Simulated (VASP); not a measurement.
Here is a VASP 6.6.1 calculation.

The input INCAR:

```
SYSTEM = NaSiPt3
PREC = Accurate
ENCUT = 400
EDIFF = 1E-6
ISMEAR = -1
SIGMA = 0.05
LREAL = .False.
LASPH = .True.
NELM = 120
ALGO = Normal
ISIF = 2
LWAVE = .False.
LCHARG = .False.
GGA = PE
NBANDS = 52
GGA_COMPAT = .False.
```

The input KPOINTS:

```
Automatic mesh
0
Gamma
  3 3 3
  0 0 0
```

POSCAR

```
NaSiPt3
1.0
    2.7817830000      4.7900370000      0.0187180000
   -2.8725500000      4.8424410000      0.0229700000
   -0.0042190000      0.0238820000      5.8025380000
Si Pt Na
2 6 2
Direct
    0.3823570547      0.3093225202      0.5015286246
    0.6430585838      0.6787728117      0.4967045141
    0.5561974413      0.4784344015      0.2526302211
    0.4960257512      0.9751339084      0.2071803001
    0.0283797085      0.5067213469      0.2414756093
    0.0193996232      0.4754397839      0.7387984406
    0.5233745914      0.9577134041      0.7567912175
    0.5080207613      0.5075596675      0.7904703462
    0.0114321640      0.9832603480      0.0261405479
    0.9808855454      0.9757797050      0.4903397659
```

Potentials or basis: VASP PAW PBE potentials, release 64 (Si, Pt, Na_pv).

The run is started by

```console
$ cat potpaw_PBE.64/Si/POTCAR potpaw_PBE.64/Pt/POTCAR potpaw_PBE.64/Na_pv/POTCAR > POTCAR
$ mpirun -np 1 vasp_std > vasp.out
```

(1) Estimate the largest force.

(2) Predict the pressure.

## Answers

(1) 8.096 eV/Å.

(2) 26.5 GPa.

Caveat: the k points lie up to 0.43 Å⁻¹ apart, too coarse for converged energies and pressures of a metal; forces of over 1 eV/Å act on the atoms, so gaps and moduli don't describe the material at rest.

Cost: the PBE single point behind this (10 atoms in its input) took 1.9 min of wall time on one MPI rank of Intel Xeon 8481C. The host was shared with other jobs.
